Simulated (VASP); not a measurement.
Write the native input for VASP 6.6.1 that does the following.

```
Task                   : single point
Functional             : PBE
Potentials or basis    : VASP PAW PBE potentials, release 64 (Al, Cl, F)
Cutoff                 : 520 eV
k mesh                 : 8 × 4 × 2
Occupations            : gaussian, width 0.2 eV
Spin                   : no spin polarisation
Dipole correction      : no
Further INCAR settings : ALGO = Normal; EDIFF = 1e-06; NBANDS = 30
```

The structure of Al2ClF lies in POSCAR:

```
Al2ClF
1.0
   -0.7917926834      0.0082191512     -2.9219152230
    2.8437945013     -4.2427184926      0.7737240679
   -8.5255647760     -4.2753859286     -2.3157094497
Al Cl F
4 2 2
Direct
    1.0018578927      0.5808162715      0.8606856092
    1.0020046042      0.0808114591      0.3606820117
    0.9978541669      0.9192210524      0.6392734405
    0.9979171101      0.4191847854      0.1392936907
    0.9999968797      0.4999491394      0.5000561247
    1.0000963193     -0.0000176035      1.0000161010
    1.0000976207      0.2500388008      0.7499982126
    1.0001754063      0.7499960949      0.2499948097
```

One way to write it, as run:

INCAR

```
PREC     = Accurate       # precision mode
ENCUT    = 520            # plane-wave cutoff, eV
EDIFF    = 1E-6           # SCF threshold, eV
ISMEAR   = 0              # smearing method
SIGMA    = 0.2            # smearing width, eV
LREAL    = F              # projectors in reciprocal space
LASPH    = T              # aspherical terms in the spheres
NELM     = 60             # most SCF steps
ALGO     = Normal         # electronic algorithm
ISIF     = 2              # what is computed and relaxed
LWAVE    = F              # write WAVECAR
LCHARG   = F              # write CHGCAR
GGA      = PE             # functional
NBANDS   = 30             # bands
```

KPOINTS

```
Automatic mesh
0
Gamma
  8 4 2
```

Potentials or basis: VASP PAW PBE potentials, release 64 (Al, Cl, F).

Command:

```console
$ cat potpaw_PBE.64/Al/POTCAR potpaw_PBE.64/Cl/POTCAR potpaw_PBE.64/F/POTCAR > POTCAR
$ mpirun -np 1 vasp_std > vasp.out
```

Results of the run:

```json
{
 "Pressure": "-0.1 GPa",
 "Largest force": "0.012 eV/Å",
 "Band gap on the k mesh": "zero (bands 20 and 21 overlap by 0.52 eV)"
}
```

Run time: 3.6 min on 1 thread of AMD EPYC 7R43 64-Core Processor (Zen 3), with other jobs on the host, peak memory 0.28 GiB.
